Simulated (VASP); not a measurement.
# CoW3 (Cmmm) in VASP: single point with PBEsol

Aim: the single point of CoW3 with PBEsol.

Everything below comes from runs of VASP 6.6.1. Logs are shortened: lines on timing, memory, paths and dates and some standing lists are left out, and cuts for length are marked.

## Step 1: The cell of the first run

The structure is orthorhombic, space group Cmmm (No. 65). Conventional cell: a = 5.375 Å, b = 5.538 Å, c = 3.858 Å, α = 90.00°, β = 90.00°, γ = 90.00°. Co (site symmetry mmm) has 12 W at 2.69 to 2.77 Å within 3.5 Å. W (site symmetry mmm) has 4 Co at 2.69 to 2.77 Å and 8 W at 2.73 Å within 3.5 Å. W (site symmetry 2/m) has 8 W at 2.69 to 2.77 Å and 4 Co at 2.73 Å within 3.5 Å.

## Step 2: Single point, PBEsol (strain +0.0300 x Voigt [0, 0, 0, 1, 0, 0])

The input, INCAR:

```
ALGO     = Fast           # electronic algorithm
EDIFF    = 1E-7           # SCF threshold, eV
ENCUT    = 520            # plane-wave cutoff, eV
GGA      = PS             # functional
ISIF     = 2              # what is computed and relaxed
ISMEAR   = 0              # smearing method
LASPH    = True           # aspherical terms in the spheres
LCHARG   = False          # write CHGCAR
LREAL    = False          # projectors in reciprocal space
LWAVE    = False          # write WAVECAR
NBANDS   = 34             # bands
NELM     = 60             # most SCF steps
PREC     = Accurate       # precision mode
SIGMA    = 0.15           # smearing width, eV
```

The input, KPOINTS:

```
k-points
0
Gamma
  12 12 12
```

The input, POSCAR:

```
CoW3
1.0
    3.8582449849      0.0000000000      0.0000000000
    0.0000000000      3.8582449849      0.0578736748
    0.0000000000      0.0578736748      3.8582449849
Co W
1 3
Direct
    0.0000000000      0.0000000000      0.0000000000
    0.0000000000      0.5000000000      0.5000000000
    0.5000000000      0.0000000000      0.5000000000
    0.5000000000      0.5000000000      0.0000000000
```

Potentials or basis: VASP PAW PBE potentials, release 64 (Co, W_sv).

Launch:

```bash
$ cat potpaw_PBE.64/Co/POTCAR potpaw_PBE.64/W_sv/POTCAR > POTCAR
$ mpirun -np 1 vasp_std > vasp.out
```

OUTCAR:

```text
EDIFF = 1E-7
   ENCUT = 520
   GGA = PS
   ISIF = 2
   ISMEAR = 0
   LASPH = True
   LREAL = False
   NELM = 60
   PREC = Accurate

 ion  position               nearest neighbor table
   1  0.000  0.000  0.000-   2 2.69   2 2.69   3 2.73   3 2.73   4 2.73   4 2.73   3 2.73   4 2.73
                             3 2.73   4 2.73   2 2.77   2 2.77
   2  0.000  0.500  0.500-   1 2.69   1 2.69   3 2.73   4 2.73   4 2.73   3 2.73   3 2.73   4 2.73
                             4 2.73   3 2.73   1 2.77   1 2.77
   3  0.500  0.000  0.500-   4 2.69   4 2.69   1 2.73   1 2.73   2 2.73   2 2.73   1 2.73   2 2.73
                             1 2.73   2 2.73   4 2.77   4 2.77
   4  0.500  0.500  0.000-   3 2.69   3 2.69   2 2.73   1 2.73   1 2.73   2 2.73   1 2.73   2 2.73
                             2 2.73   1 2.73   3 2.77   3 2.77

  LATTYP: Found a base centered orthorhombic cell.
 ALAT       =     5.3745366488
 B/A-ratio  =     1.0304568528
 C/A-ratio  =     0.7178749048

  Lattice vectors:

 A1 = (   0.0000000000,  -0.0578736748,  -3.8582449849)
 A2 = (   0.0000000000,   3.8582449849,   0.0578736748)
 A3 = (   3.8582449849,   0.0000000000,   0.0000000000)

Analysis of symmetry for initial positions (statically):
=====================================================================
 Subroutine PRICEL returns:
 Original cell was already a primitive cell.

 Routine SETGRP: Setting up the symmetry group for a
 base centered orthorhombic supercell.

 Subroutine GETGRP returns: Found  8 space group operations
 (whereof  8 operations were pure point group operations)
 out of a pool of  8 trial point group operations.

The static configuration has the point symmetry D_2h.

Analysis of symmetry for dynamics (positions and initial velocities):
=====================================================================
 Subroutine PRICEL returns:
 Original cell was already a primitive cell.

 Routine SETGRP: Setting up the symmetry group for a
 base centered orthorhombic supercell.

 Subroutine GETGRP returns: Found  8 space group operations
 (whereof  8 operations were pure point group operations)
 out of a pool of  8 trial point group operations.

The dynamic configuration has the point symmetry D_2h.

 Subroutine INISYM returns: Found  8 space group operations
 (whereof  8 operations are pure point group operations),
 and found     1 'primitive' translations

----------------------------------------------------------------------------------------

                                     Primitive cell

  volume of cell :      57.4211

  direct lattice vectors                    reciprocal lattice vectors
     3.858244985  0.000000000  0.000000000     0.259185201  0.000000000  0.000000000
     0.000000000  3.858244985  0.057873675     0.000000000  0.259243530 -0.003888653
     0.000000000  0.057873675  3.858244985     0.000000000 -0.003888653  0.259243530

  length of vectors
     3.858244985  3.858679013  3.858679013     0.259185201  0.259272694  0.259272694

  position of ions in fractional coordinates (direct lattice)
     0.000000000  0.000000000  0.000000000
     0.000000000  0.500000000  0.500000000
     0.500000000  0.000000000  0.500000000
     0.500000000  0.500000000  0.000000000

  ion indices of the primitive-cell ions
   primitive index   ion index
                 1           1
                 2           2
                 3           3
                 4           4

----------------------------------------------------------------------------------------

 KPOINTS: k-points

Automatic generation of k-mesh.
 Grid dimensions read from file:
 generate k-points for:   12   12   12

 Generating k-lattice:

  Cartesian coordinates                     Fractional coordinates (reciprocal lattice)
     0.021598767  0.000000000  0.000000000     0.083333333  0.000000000  0.000000000
     0.000000000  0.021603628 -0.000324054     0.000000000  0.083333333  0.000000000
     0.000000000 -0.000324054  0.021603628     0.000000000  0.000000000  0.083333333

  Length of vectors
     0.021598767  0.021606058  0.021606058

  Shift w.r.t. Gamma in fractional coordinates (k-lattice)
     0.000000000  0.000000000  0.000000000

 Subroutine IBZKPT returns following result:
 ===========================================

 Found    301 irreducible k-points:

 Following reciprocal coordinates:
            Coordinates               Weight
  0.000000  0.000000  0.000000      1.000000
  0.083333  0.000000  0.000000      2.000000
  0.166667  0.000000  0.000000      2.000000
  0.250000  0.000000  0.000000      2.000000
  0.333333  0.000000  0.000000      2.000000
  0.416667  0.000000  0.000000      2.000000
[... 16 lines left out ...]
  0.083333  0.250000 -0.000000      8.000000
  0.166667  0.250000 -0.000000      8.000000
 [... further k-points ...]
   k-points           NKPTS =    301   k-points in BZ     NKDIM =    301   number of bands    NBANDS=     34
   number of dos      NEDOS =    301   number of ions     NIONS =      4
   total plane-waves  NPLWV =  27000
   dimension x,y,z NGX =    30 NGY =   30 NGZ =   30
   dimension x,y,z NGXF=    60 NGYF=   60 NGZF=   60
   ions per type =               1   3
   NGX,Y,Z   is equivalent  to a cutoff of  12.93, 12.93, 12.93 a.u.
   NGXF,Y,Z  is equivalent  to a cutoff of  25.85, 25.85, 25.85 a.u.
 SYSTEM =  unknown system
   PREC   = accura    normal or accurate (medium, high low for compatibility)
   ISTART =      0    job   : 0-new  1-cont  2-samecut
   ICHARG =      2    charge: 1-file 2-atom 10-const
   ISPIN  =      1    spin polarized calculation?
   LNONCOLLINEAR =      F non collinear calculations
   LSORBIT =      F    spin-orbit coupling
   LASPH  =      T    aspherical Exc in radial PAW
   ENCUT  =  520.0 eV  38.22 Ry    6.18 a.u.   7.17  7.17  7.17*2*pi/ulx,y,z
   NELM   =     60;   NELMIN=  2; NELMDL= -5     # of ELM steps
   EDIFF  = 0.1E-06   stopping-criterion for ELM
   LREAL  =      F    real-space projection
   EDIFFG = 0.1E-05   stopping-criterion for IOM
   NSW    =      0    number of steps for IOM
   IBRION =     -1    ionic relax: 0-MD 1-quasi-New 2-CG
   NFREE  =      0    steps in history (QN), initial steepest desc. (CG)
   ISIF   =      2    stress and relaxation
   ISYM   =      2    0-nonsym 1-usesym 2-fastsym
   POTIM  = 0.5000    time-step for ionic-motion
   TEBEG  =    0.0;   TEEND  =   0.0 temperature during run
   PSTRESS=    0.0 pullay stress
   NELECT =      51.0000    total number of electrons
   NUPDOWN=      -1.0000    fix difference up-down
   EMIN   =  10.00;   EMAX   =-10.00  energy-range for DOS
   EFERMI =   0.00;   METHOD = LEGACY
   ISMEAR =     0;   SIGMA  =   0.15  broadening in eV -4-tet -1-fermi 0-gaus
   EFERMI_NEDOS =   21; number of points for ismear=-14 and -15
   IALGO  =     68    algorithm
   IMIX   =      4    mixing-type and parameters
     AMIX     =   0.40;   BMIX     =  1.00
     AMIX_MAG =   1.60;   BMIX_MAG =  1.00
  volume/ion in A,a.u.               =      14.36        96.87
  Fermi-wavevector in a.u.,A,eV,Ry     =   1.573648  2.973764 33.693044  2.476369
  Thomas-Fermi vector in A             =   2.674901
   LORBIT       =      0    0 simple, 1 ext, 2 COOP (PROOUT), +10 PAW based schemes
   GGA     = PS    functional components
   LHFCALC =     F    Hartree Fock is set to
   AEXX    =    0.0000 exact exchange contribution
   IVDW    =     0    specifies the selected vdW correction
   LEPSILON=     F    determine dielectric tensor
   LRPA    =     F    only Hartree local field effects (RPA)
 non-spin polarized calculation
 RMM-DIIS sequential band-by-band and
 Gauss-broadening in eV      SIGMA  =   0.15
  energy-cutoff  :      520.00
  volume of cell :       57.42
 maximum number of plane-waves:      1562
 NGX is ok and might be reduce to    30
   NGX = 15   NGY = 15   NGZ = 15

 number of electron      51.0000020 magnetization

 Free energy of the ion-electron system (eV)
  ---------------------------------------------------
  ext. energy  EPLUGINS =         0.00000000
  ---------------------------------------------------
  free energy    TOTEN  =       -48.13449531 eV

  energy without entropy =      -48.08175122  energy(sigma->0) =      -48.10812326

 E-fermi :  10.8197     XC(G=0): -13.8120

 val. band max:       10.8189809217   @ k =   0.0000   0.3333   0.0000
 cond. band min:      10.8201144940   @ k =   0.2500  -0.2500   0.2500
 fundamental gap:      0.0011335722
 Fermi energy:        10.8197024121

 k-point     1 :       0.0000    0.0000    0.0000
  band No.  band energies     occupation
      1     -62.7786      2.00000
      2     -62.5903      2.00000
      3     -62.5872      2.00000
      4     -27.5929      2.00000
      5     -27.5335      2.00000
      6     -27.4802      2.00000
[... 26 lines left out ...]
     33      16.7776      0.00000
     34      17.6971      0.00000

 k-point     2 :       0.0833    0.0000    0.0000
  band No.  band energies     occupation
      1     -62.7757      2.00000
      2     -62.5932      2.00000
      3     -62.5872      2.00000
      4     -27.5825      2.00000
      5     -27.5168      2.00000
      6     -27.4690      2.00000
[... 26 lines left out ...]
     33      16.5889      0.00000
     34      17.6462      0.00000

 k-point     3 :       0.1667    0.0000    0.0000
  band No.  band energies     occupation
      1     -62.7674      2.00000
      2     -62.6015      2.00000
      3     -62.5871      2.00000
      4     -27.5529      2.00000
      5     -27.4673      2.00000
      6     -27.4367      2.00000
[... 26 lines left out ...]
     33      16.0679      0.00000
     34      17.8313      0.00000
[... 704 lines left out ...]
 k-point    23 :       0.0833    0.2500   -0.0000
  band No.  band energies     occupation
      1     -62.7518      2.00000
      2     -62.6127      2.00000
      3     -62.5913      2.00000
      4     -27.4865      2.00000
      5     -27.4340      2.00000
      6     -27.3300      2.00000
[... 26 lines left out ...]
     33      15.4430      0.00000
     34      17.2496      0.00000

 k-point    24 :       0.1667    0.2500   -0.0000
  band No.  band energies     occupation
      1     -62.7445      2.00000
      2     -62.6148      2.00000
      3     -62.5964      2.00000
      4     -27.5080      2.00000
      5     -27.4013      2.00000
      6     -27.2556      2.00000
[... 26 lines left out ...]
     33      15.4032      0.00000
     34      16.4977      0.00000

 [... further k-points ...]

------------------------ aborting loop because EDIFF is reached ----------------------------------------

  FORCE on cell =-STRESS in cart. coord.  units (eV):
  Direction    XX          YY          ZZ          XY          YZ          ZX
  --------------------------------------------------------------------------------------
  -------------------------------------------------------------------------------------
  Total        0.2603048      0.3294056      0.3294056      0.0000000     -1.3978896      0.0000000
  in kB        7.2630850      9.1911493      9.1911493      0.0000000    -39.0042353      0.0000000
  external PRESSURE =       8.5484612 kB  Pullay stress =       0.0000000 kB

 VOLUME and BASIS-vectors are now :
 -----------------------------------------------------------------------------
  energy-cutoff  :      520.00
  volume of cell :       57.42
      direct lattice vectors                 reciprocal lattice vectors
     3.858244985  0.000000000  0.000000000     0.259185201  0.000000000  0.000000000
     0.000000000  3.858244985  0.057873675     0.000000000  0.259243530 -0.003888653
     0.000000000  0.057873675  3.858244985     0.000000000 -0.003888653  0.259243530

 POSITION                                       TOTAL-FORCE (eV/Angst)
 -----------------------------------------------------------------------------------
      0.00000      0.00000      0.00000         0.000000     -0.000000      0.000000
      0.00000      1.95806      1.95806         0.000000     -0.000000      0.000000
      1.92912      0.02894      1.92912         0.000000      0.000000      0.000000
      1.92912      1.92912      0.02894         0.000000      0.000000      0.000000
 -----------------------------------------------------------------------------------
    total drift:                                0.000000      0.000000     -0.000000

  FREE ENERGIE OF THE ION-ELECTRON SYSTEM (eV)
  ---------------------------------------------------
  free  energy   TOTEN  =       -48.1344953055 eV

  energy  without entropy=      -48.0817512218  energy(sigma->0) =      -48.10812326
```

Run time: 6 min. Hardware: 1 thread of Intel Xeon 6975P-C (Granite Rapids), shared host; peak memory 0.54 GiB.

Results:

```yaml
Free_energy: -48.1345 eV
Pressure: 0.9 GPa
Band_gap_on_the_k_mesh: zero (an odd number of electrons rules out a gap without spin polarisation)
```

Stress tensor (GPa, compression positive):
```
 0.73  0.00  0.00
 0.00  0.92 -3.90
 0.00 -3.90  0.92
```

Caveat: the cell differs from its parent crystal (strain +0.0300 x Voigt [0, 0, 0, 1, 0, 0]); the PAW data sets were made with another functional, which shifts forces and pressure a little; spin-orbit coupling is left out, which moves the levels of the heavy elements; the run has no spin polarisation.
